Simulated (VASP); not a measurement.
The system is CO2.

```
C O
1.0
    -1.98209    1.98209    2.99214
     1.98209   -1.98209    2.99214
     1.98209    1.98209   -2.99214
C O
2 4
Direct
  0.00000 0.00000 0.00000
  0.75000 0.25000 0.50000
  0.37500 0.28934 0.41434
  0.71066 0.12500 0.08566
  0.87500 0.96066 0.58566
  0.03934 0.62500 0.91434
```

```yaml
Program: VASP 6.6.1
Task: relaxation of cell and atoms
Functional: LDA
Potentials_or_basis: VASP PAW LDA potentials, release 64 (C, O)
Cutoff: 600 eV
k_mesh: 8 × 8 × 8
Occupations: fermi-dirac, width 0.02 eV
Spin: no spin polarisation
```

At the start: pressure -12.0 GPa; volume 7.84 Å³/atom.

Question: Where does the relaxation end?

Answer: Over 11 steps the energy falls by 15.2 meV/atom and the volume is 7.37 Å³/atom (-5.9 %); space group I-42d (No. 122, to 0.1 Å) before and after.

The path:
| step | energy change (eV) | largest force (eV/Å) | pressure (GPa) | volume (Å³) |
| --- | --- | --- | --- | --- |
| 1 | 0.0000 | 0.4075 | -11.97 | 47.02 |
| 2 | 0.0811 | 1.4293 | 18.07 | 43.15 |
| 3 | -0.0707 | 0.2847 | -1.14 | 45.39 |
| 4 | -0.0707 | 0.2996 | -0.91 | 45.36 |
| 5 | -0.0838 | 0.1667 | -0.47 | 44.89 |
| 6 | -0.0884 | 0.0056 | 0.10 | 44.32 |
| 7 | -0.0885 | 0.0184 | 0.05 | 44.39 |
| 8 | -0.0897 | 0.0007 | -0.15 | 44.37 |
| 9 | -0.0909 | 0.0401 | -0.63 | 44.32 |
| 10 | -0.0904 | 0.0782 | 1.13 | 44.09 |
| 11 | -0.0911 | 0.0009 | -0.02 | 44.24 |

Final structure:
```yaml
crystal:
  lattice:
    - [-1.93550, 1.93550, 2.95233]
    - [1.93550, -1.93550, 2.95233]
    - [1.93550, 1.93550, -2.95233]
  atoms:
    - { symbol: C, position: [0.00000, 0.00000, 0.00000] }
    - { symbol: C, position: [0.75000, 0.25000, 0.50000] }
    - { symbol: O, position: [0.37500, 0.29503, 0.42003] }
    - { symbol: O, position: [0.70497, 0.12500, 0.07997] }
    - { symbol: O, position: [0.87500, 0.95497, 0.57997] }
    - { symbol: O, position: [0.04503, 0.62500, 0.92003] }
```

Cost: the LDA cell relaxation behind this (6 atoms in its input) took 2.6 min of wall time on one MPI rank of Intel Xeon 6975P-C (Granite Rapids). Launch command: `mpirun -np 1 vasp_std > vasp.out`. The host was shared, so the time is rough.
